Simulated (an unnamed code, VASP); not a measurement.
## Nb5C4 in VASP and in the unnamed code

The input INCAR:

```
SYSTEM = Nb5C4
PREC     = Accurate       ! precision mode
ENCUT    = 520            ! plane-wave cutoff, eV
EDIFF    = 1E-6           ! SCF threshold, eV
ISMEAR   = 0              ! smearing method
SIGMA    = 0.1            ! smearing width, eV
LREAL    = .FALSE.        ! projectors in reciprocal space
LASPH    = .TRUE.         ! aspherical terms in the spheres
NELM     = 120            ! most SCF steps
ALGO     = Normal         ! electronic algorithm
ISIF     = 2              ! what is computed and relaxed
LWAVE    = .FALSE.        ! write WAVECAR
LCHARG   = .TRUE.         ! write CHGCAR
LDIPOL   = .TRUE.       
IDIPOL   = 3            
DIPOL    = 0.5 0.5 0.503
GGA      = PE             ! functional
LELF     = .TRUE.         ! ELF
LVHAR    = .TRUE.       
LVACPOTAV= .TRUE.       
NBANDS   = 50             ! bands
GGA_COMPAT= .FALSE.      
NELMDL   = -8
```

KPOINTS

```
Automatic mesh
0
G
  21 21 1
  0 0 0
```

File POSCAR:

```
Nb5C4
1.0
    3.1112698400      0.0000000000      0.0000000000
   -1.5556349200      2.6944387200      0.0000000000
    0.0000000000      0.0000000000     30.1613649847
Nb C
5 4
Direct
    0.6666666667      0.3333333333      0.3315499814
    0.3333333333      0.6666666666      0.4157749907
    0.0000000000      0.0000000000      0.5024258889
    0.6666666667      0.3333333333      0.5901100706
    0.3333333333      0.6666666666      0.6726788493
    0.0000000000      0.0000000000      0.3736624907
    0.6666666667      0.3333333333      0.4578875000
    0.3333333333      0.6666666666      0.5463287053
    0.0000000000      0.0000000000      0.6350453253
```

Input for the unnamed code:

```yaml
crystal:
  lattice:
    - [3.11126984, 0.0, 0.0]
    - [-1.55563492, 2.69443872, 0.0]
    - [0.0, 0.0, 30.1613649847]
  atoms:
    - { symbol: Nb, position: [0.6666666667, 0.3333333333, 0.3315499814] }
    - { symbol: C, position: [0.0, 0.0, 0.3736624907] }
    - { symbol: Nb, position: [0.3333333333, 0.6666666666, 0.4157749907] }
    - { symbol: C, position: [0.6666666667, 0.3333333333, 0.4578875] }
    - { symbol: Nb, position: [0.0, 0.0, 0.5024258889] }
    - { symbol: C, position: [0.3333333333, 0.6666666666, 0.5463287053] }
    - { symbol: Nb, position: [0.6666666667, 0.3333333333, 0.5901100706] }
    - { symbol: C, position: [0.0, 0.0, 0.6350453253] }
    - { symbol: Nb, position: [0.3333333333, 0.6666666666, 0.6726788493] }
basis:
  ecutwfc: 420.0
  fft_grid_basis: typed
kpoints:
  mp_grid: { grid: [21, 21, 1] }
hamiltonian:
  xc: pbe
  pseudopotentials: { kind: paw }
scf:
  occupations: { method: gaussian, width: 0.1 }
output:
  forces: true
  eigenvalues: true
  band_densities:
    - { e_range: [-2.0, -1.0] }
    - { e_range: [-1.0, -0.5] }
    - { e_range: [-0.5, -0.25] }
    - { e_range: [-0.25, 0.0] }
    - { e_range: [0.0, 0.25] }
    - { e_range: [0.25, 0.5] }
    - { e_range: [0.5, 1.0] }
    - { e_range: [1.0, 1.5] }
  band_residual_tolerance: 1.0e-05
  write_potential: true
  elf: true
  write_density: true
  volumetric_format: npy
efield:
  axis: 3
  dipole_correction: true
  ramp_width: 0.04
checkpoint:
  read: start.run
  write: ck
  compress: false
  write_wavefunctions: false
  write_every: 100000
```

Alike in both runs: task single point; functional PBE; k mesh 21 × 21 × 1; occupations gaussian, width 0.1 eV; no spin polarisation.

|  | VASP | unnamed code |
| --- | --- | --- |
| version | VASP 6.6.1 | unnamed code |
| potentials or method | VASP PAW PBE potentials, release 64 (Nb_sv, C) | scalar-relativistic, plane waves, PAW |
| plane-wave cutoff (eV) | 520 | 420 |
| valence electrons in the cell | 81 | 81 |

```csv
,VASP,unnamed code,unnamed code less VASP
gap on the k mesh at the Fermi level (eV),none,none,-
rms of the force components (eV/Å),0.433,0.431,-0.0026
"work function, face that differs most (eV)",4.53,4.52,-0.006
```

A gap of «none» marks a metal or a gap that the smearing closes. The unnamed code's warnings: published levels not confirmed, xc potential rough in thin density.

Time and hardware:

- unnamed code: 98 s of wall time on 1 thread of an Arm Neoverse V2, started by `dft run input.yaml --threads 1 --pin off --max-ram 2211MiB --backend cpu --events-out ev --progress --plain --runs-dir out`.

Each run was timed once on a host shared with other jobs, which can slow it. A run may also have computed things that aren't shown. The unnamed code was a development build.
